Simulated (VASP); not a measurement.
Pr2B:

```xyz
6
Lattice="0.0000 4.0693 4.0693 4.0693 0.0000 4.0693 4.0693 4.0693 0.0000" Properties=species:S:1:pos:R:3 pbc="T T T"
Pr    5.0866    5.0866    5.0866
Pr    5.0866    3.0520    3.0520
Pr    3.0520    3.0520    5.0866
Pr    3.0520    5.0866    3.0520
B     0.0000    0.0000    0.0000
B     2.0346    2.0346    2.0346
```

The cell was generated, and may not be a known phase.

| Quantity | Value |
| --- | --- |
| Program | VASP 6.6.1 |
| Task | relaxation of cell and atoms |
| Functional | PBE |
| Potentials or basis | VASP PAW PBE potentials, release 64 (Pr_3, B), 4f in core |
| Cutoff | 500 eV |
| k mesh | 4 × 4 × 4 |
| Occupations | gaussian, width 0.2 eV |
| Spin | no spin polarisation |

At the start: pressure 13.8 GPa; volume 22.46 Å³/atom.

Task: Where does the relaxation end?

Result: Over 3 steps the energy falls by 195.2 meV/atom and the volume is 27.96 Å³/atom (+24.5 %); space group Fd-3m (No. 227, to 0.1 Å) before and after.

The path:
```
step  energy change (eV)  largest force (eV/Å)  pressure (GPa)  volume (Å³)
   1              0.0000                0.0000           13.84       134.77
   2             -1.1333                0.0000           -1.49       176.25
   3             -1.1710                0.0000            0.14       167.77
```

Final structure:
```
Pr B
1.0
     0.00000    4.37749    4.37749
     4.37749    0.00000    4.37749
     4.37749    4.37749    0.00000
Pr B
4 2
Direct
  0.62500 0.62500 0.62500
  0.12500 0.62500 0.62500
  0.62500 0.62500 0.12500
  0.62500 0.12500 0.62500
  0.00000 0.00000 0.00000
  0.25000 0.25000 0.25000
```

Caveat: the volume moved by over 15 % at a fixed basis, so the end points are rough.

The PBE cell relaxation behind this (6 atoms in its input) took 2.2 min of wall time on one MPI rank of Intel Xeon Platinum 8488C (Sapphire Rapids). Command: `mpirun -np 1 vasp_std > vasp.out`. The host was shared with other jobs.
